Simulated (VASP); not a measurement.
# W (R-3m) in VASP: notebook

Runs on W. Level: LDA. Tasks: single point.

All numbers are computed with VASP 6.6.1; they aren't measurements. Logs are shortened: lines on timing, memory, paths and dates and some standing lists are left out, and cuts for length are marked.

### 1 The cell of the first run

The structure is trigonal, space group R-3m (No. 166). The conventional cell has a = 4.679 Å, b = 4.679 Å, c = 2.580 Å, α = 90.00°, β = 90.00°, γ = 120.00°. W (site symmetry -3m) has 14 W at 2.58 to 3.20 Å within 3.4 Å.

### 2 Single point, LDA

Contents of INCAR:

```
PREC     = Accurate       # precision mode
ENCUT    = 520            # plane-wave cutoff, eV
EDIFF    = 1E-6           # SCF threshold, eV
ISMEAR   = 0              # smearing method
SIGMA    = 0.15           # smearing width, eV
LREAL    = False          # projectors in reciprocal space
LASPH    = True           # aspherical terms in the spheres
NELM     = 80             # most SCF steps
ALGO     = Fast           # electronic algorithm
ISIF     = 2              # what is computed and relaxed
LWAVE    = False          # write WAVECAR
LCHARG   = True           # write CHGCAR
LELF     = True           # ELF
LVHAR    = True         
NBANDS   = 13             # bands
```

Contents of KPOINTS:

```
Automatic mesh
0
Gamma
  20 20 20
```

Contents of POSCAR:

```
W
1.0
   -1.7092050552      1.5994395929      1.5994395929
    1.5994395929     -1.7092050552      1.5994395929
    1.5994395929      1.5994395929     -1.7092050552
W
1
Direct
    0.0000000000      0.0000000000      0.0000000000
```

Potentials or basis: VASP PAW LDA potentials, release 64 (W_sv).

On the command line:

```
> cat potpaw_LDA.64/W_sv/POTCAR > POTCAR
> mpirun -np 1 vasp_std > vasp.out
```

OUTCAR:

```text
PREC = Accurate
   ENCUT = 520
   EDIFF = 1E-6
   ISMEAR = 0
   LREAL = False
   LASPH = True
   NELM = 80
   ISIF = 2

 ion  position               nearest neighbor table
   1  0.000  0.000  0.000-

  LATTYP: Found a trigonal (rhomboedric) cell.
 ALAT       =     2.8351006937
 COS(alpha) =    -0.3619566215

  Lattice vectors:

 A1 = (  -1.7092050552,   1.5994395929,   1.5994395929)
 A2 = (   1.5994395929,  -1.7092050552,   1.5994395929)
 A3 = (   1.5994395929,   1.5994395929,  -1.7092050552)

Analysis of symmetry for initial positions (statically):
=====================================================================
 Subroutine PRICEL returns:
 Original cell was already a primitive cell.

 Routine SETGRP: Setting up the symmetry group for a
 trigonal (rhombohedral) supercell.

 Subroutine GETGRP returns: Found 12 space group operations
 (whereof 12 operations were pure point group operations)
 out of a pool of 12 trial point group operations.

The static configuration has the point symmetry D_3d.

Analysis of symmetry for dynamics (positions and initial velocities):
=====================================================================
 Subroutine PRICEL returns:
 Original cell was already a primitive cell.

 Routine SETGRP: Setting up the symmetry group for a
 trigonal (rhombohedral) supercell.

 Subroutine GETGRP returns: Found 12 space group operations
 (whereof 12 operations were pure point group operations)
 out of a pool of 12 trial point group operations.

The dynamic configuration has the point symmetry D_3d.

 Subroutine INISYM returns: Found 12 space group operations
 (whereof 12 operations are pure point group operations),
 and found     1 'primitive' translations

----------------------------------------------------------------------------------------

                                     Primitive cell

  volume of cell :      16.3077

  direct lattice vectors                    reciprocal lattice vectors
    -1.709205055  1.599439593  1.599439593     0.022270210  0.324508772  0.324508772
     1.599439593 -1.709205055  1.599439593     0.324508772  0.022270210  0.324508772
     1.599439593  1.599439593 -1.709205055     0.324508772  0.324508772  0.022270210

  length of vectors
     2.835100694  2.835100694  2.835100694     0.459464741  0.459464741  0.459464741

  position of ions in fractional coordinates (direct lattice)
     0.000000000  0.000000000  0.000000000

  ion indices of the primitive-cell ions
   primitive index   ion index
                 1           1

----------------------------------------------------------------------------------------

 KPOINTS: Automatic mesh

Automatic generation of k-mesh.
 Grid dimensions read from file:
 generate k-points for:   20   20   20

 Generating k-lattice:

  Cartesian coordinates                     Fractional coordinates (reciprocal lattice)
     0.001113510  0.016225439  0.016225439     0.050000000  0.000000000  0.000000000
     0.016225439  0.001113510  0.016225439     0.000000000  0.050000000  0.000000000
     0.016225439  0.016225439  0.001113510     0.000000000  0.000000000  0.050000000

  Length of vectors
     0.022973237  0.022973237  0.022973237

  Shift w.r.t. Gamma in fractional coordinates (k-lattice)
     0.000000000  0.000000000  0.000000000

 Subroutine IBZKPT returns following result:
 ===========================================

 Found    781 irreducible k-points:

 Following reciprocal coordinates:
            Coordinates               Weight
  0.000000  0.000000  0.000000      1.000000
  0.050000  0.000000  0.000000      6.000000
  0.100000  0.000000  0.000000      6.000000
  0.150000  0.000000  0.000000      6.000000
  0.200000  0.000000  0.000000      6.000000
  0.250000  0.000000  0.000000      6.000000
[... 16 lines left out ...]
 -0.400000  0.050000  0.000000     12.000000
 -0.350000  0.050000  0.000000     12.000000
 [... further k-points ...]
   k-points           NKPTS =    781   k-points in BZ     NKDIM =    781   number of bands    NBANDS=     13
   number of dos      NEDOS =    301   number of ions     NIONS =      1
   total plane-waves  NPLWV =  13824
   dimension x,y,z NGX =    24 NGY =   24 NGZ =   24
   dimension x,y,z NGXF=    48 NGYF=   48 NGZF=   48
   ions per type =               1
   NGX,Y,Z   is equivalent  to a cutoff of  14.07, 14.07, 14.07 a.u.
   NGXF,Y,Z  is equivalent  to a cutoff of  28.15, 28.15, 28.15 a.u.
 SYSTEM =  unknown system
   PREC   = accura    normal or accurate (medium, high low for compatibility)
   ISTART =      0    job   : 0-new  1-cont  2-samecut
   ICHARG =      2    charge: 1-file 2-atom 10-const
   ISPIN  =      1    spin polarized calculation?
   LNONCOLLINEAR =      F non collinear calculations
   LSORBIT =      F    spin-orbit coupling
   LASPH  =      T    aspherical Exc in radial PAW
   ENCUT  =  520.0 eV  38.22 Ry    6.18 a.u.   5.27  5.27  5.27*2*pi/ulx,y,z
   NELM   =     80;   NELMIN=  2; NELMDL= -5     # of ELM steps
   EDIFF  = 0.1E-05   stopping-criterion for ELM
   LREAL  =      F    real-space projection
   EDIFFG = 0.1E-04   stopping-criterion for IOM
   NSW    =      0    number of steps for IOM
   IBRION =     -1    ionic relax: 0-MD 1-quasi-New 2-CG
   NFREE  =      0    steps in history (QN), initial steepest desc. (CG)
   ISIF   =      2    stress and relaxation
   ISYM   =      2    0-nonsym 1-usesym 2-fastsym
   POTIM  = 0.5000    time-step for ionic-motion
   TEBEG  =    0.0;   TEEND  =   0.0 temperature during run
   PSTRESS=    0.0 pullay stress
   NELECT =      14.0000    total number of electrons
   NUPDOWN=      -1.0000    fix difference up-down
   EMIN   =  10.00;   EMAX   =-10.00  energy-range for DOS
   EFERMI =   0.00;   METHOD = LEGACY
   ISMEAR =     0;   SIGMA  =   0.15  broadening in eV -4-tet -1-fermi 0-gaus
   EFERMI_NEDOS =   21; number of points for ismear=-14 and -15
   IALGO  =     68    algorithm
   IMIX   =      4    mixing-type and parameters
     AMIX     =   0.40;   BMIX     =  1.00
     AMIX_MAG =   1.60;   BMIX_MAG =  1.00
  volume/ion in A,a.u.               =      16.31       110.05
  Fermi-wavevector in a.u.,A,eV,Ry     =   1.555919  2.940261 32.938128  2.420884
  Thomas-Fermi vector in A             =   2.659790
   LORBIT       =      0    0 simple, 1 ext, 2 COOP (PROOUT), +10 PAW based schemes
   GGA     = CA    functional components
   LHFCALC =     F    Hartree Fock is set to
   AEXX    =    0.0000 exact exchange contribution
   IVDW    =     0    specifies the selected vdW correction
   LEPSILON=     F    determine dielectric tensor
   LRPA    =     F    only Hartree local field effects (RPA)
 non-spin polarized calculation
 RMM-DIIS sequential band-by-band and
 Gauss-broadening in eV      SIGMA  =   0.15
  energy-cutoff  :      520.00
  volume of cell :       16.31
 maximum number of plane-waves:       453
 NGX is ok and might be reduce to    24

 number of electron      14.0000002 magnetization

 Free energy of the ion-electron system (eV)
  ---------------------------------------------------
  ext. energy  EPLUGINS =         0.00000000
  ---------------------------------------------------
  free energy    TOTEN  =       -13.95702117 eV

  energy without entropy =      -13.95211202  energy(sigma->0) =      -13.95456660

 E-fermi :  10.9603     XC(G=0): -13.6595

 val. band max:       10.9552217460   @ k =  -0.1000   0.2500   0.1000
 cond. band min:      10.9608797417   @ k =  -0.1500  -0.1500   0.0500
 fundamental gap:      0.0056579957
 Fermi energy:        10.9602639809

 k-point     1 :       0.0000    0.0000    0.0000
  band No.  band energies     occupation
      1     -62.8861      2.00000
      2     -26.8379      2.00000
      3     -26.8379      2.00000
      4     -26.4498      2.00000
      5       1.5341      2.00000
      6       8.4886      2.00000
      7      10.0115      2.00000
      8      10.0115      2.00000
      9      13.4025      0.00000
     10      13.4025      0.00000
     11      24.2211      0.00000
     12      26.0877      0.00000
     13      26.0877      0.00000

 k-point     2 :       0.0500    0.0000    0.0000
  band No.  band energies     occupation
      1     -62.8818      2.00000
      2     -26.8497      2.00000
      3     -26.8366      2.00000
      4     -26.4919      2.00000
      5       1.6631      2.00000
      6       8.6006      2.00000
      7       9.9483      2.00000
      8      10.0662      2.00000
      9      13.1943      0.00000
     10      13.3448      0.00000
     11      24.3607      0.00000
     12      26.3329      0.00000
     13      26.4383      0.00000

 k-point     3 :       0.1000    0.0000    0.0000
  band No.  band energies     occupation
      1     -62.8693      2.00000
      2     -26.8864      2.00000
      3     -26.8329      2.00000
      4     -26.6101      2.00000
      5       2.0378      2.00000
      6       8.9125      2.00000
      7       9.7650      2.00000
      8      10.2342      2.00000
      9      12.6786      0.00000
     10      13.2000      0.00000
     11      24.7496      0.00000
     12      27.0273      0.00000
     13      27.3518      0.00000
[... 305 lines left out ...]
 k-point    23 :      -0.4000    0.0500    0.0000
  band No.  band energies     occupation
      1     -62.7385      2.00000
      2     -27.8445      2.00000
      3     -27.1488      2.00000
      4     -26.8092      2.00000
      5       5.0345      2.00000
      6       7.9375      2.00000
      7      10.3136      2.00000
      8      12.6176      0.00000
      9      13.1238      0.00000
     10      15.1345      0.00000
     11      23.1712      0.00000
     12      24.0704      0.00000
     13      29.6493      0.00000

 k-point    24 :      -0.3500    0.0500    0.0000
  band No.  band energies     occupation
      1     -62.7622      2.00000
      2     -27.6440      2.00000
      3     -27.0983      2.00000
      4     -26.8171      2.00000
      5       4.8716      2.00000
      6       8.2026      2.00000
      7       9.6828      2.00000
      8      12.2560      0.00000
      9      13.0700      0.00000
     10      13.9324      0.00000
     11      24.0789      0.00000
     12      25.5170      0.00000
     13      30.9169      0.00000

 [... further k-points ...]

------------------------ aborting loop because EDIFF is reached ----------------------------------------

  FORCE on cell =-STRESS in cart. coord.  units (eV):
  Direction    XX          YY          ZZ          XY          YZ          ZX
  --------------------------------------------------------------------------------------
  -------------------------------------------------------------------------------------
  Total       -1.2537977     -1.2537977     -1.2537977      1.1832944      1.1832944      1.1832944
  in kB     -123.1817904   -123.1817904   -123.1817904    116.2550635    116.2550635    116.2550635
  external PRESSURE =    -123.1817904 kB  Pullay stress =       0.0000000 kB

 VOLUME and BASIS-vectors are now :
 -----------------------------------------------------------------------------
  energy-cutoff  :      520.00
  volume of cell :       16.31
      direct lattice vectors                 reciprocal lattice vectors
    -1.709205055  1.599439593  1.599439593     0.022270210  0.324508772  0.324508772
     1.599439593 -1.709205055  1.599439593     0.324508772  0.022270210  0.324508772
     1.599439593  1.599439593 -1.709205055     0.324508772  0.324508772  0.022270210

 POSITION                                       TOTAL-FORCE (eV/Angst)
 -----------------------------------------------------------------------------------
      0.00000      0.00000      0.00000        -0.000000      0.000000     -0.000000
 -----------------------------------------------------------------------------------
    total drift:                                0.000000     -0.000000     -0.000000

  FREE ENERGIE OF THE ION-ELECTRON SYSTEM (eV)
  ---------------------------------------------------
  free  energy   TOTEN  =       -13.9570211671 eV

  energy  without entropy=      -13.9521120246  energy(sigma->0) =      -13.95456660
```

Wall time 1.9 min (1 thread of AMD EPYC 9R45 (Zen 5), shared host); peak memory 0.23 GiB.

Results:

```
Free energy            : -13.9570 eV
Pressure               : -12.3 GPa
Band gap on the k mesh : zero (bands 7 and 8 overlap by 5.25 eV)
```

Stress tensor (GPa, compression positive):
```
-12.32  11.63  11.63
 11.63 -12.32  11.63
 11.63  11.63 -12.32
```

Caveat: the cell stands under tension; spin-orbit coupling is left out, which moves the levels of the heavy elements.

[end of part 1 of 2]

The gap in the log of VASP goes by the Fermi energy; the results here count the filled bands.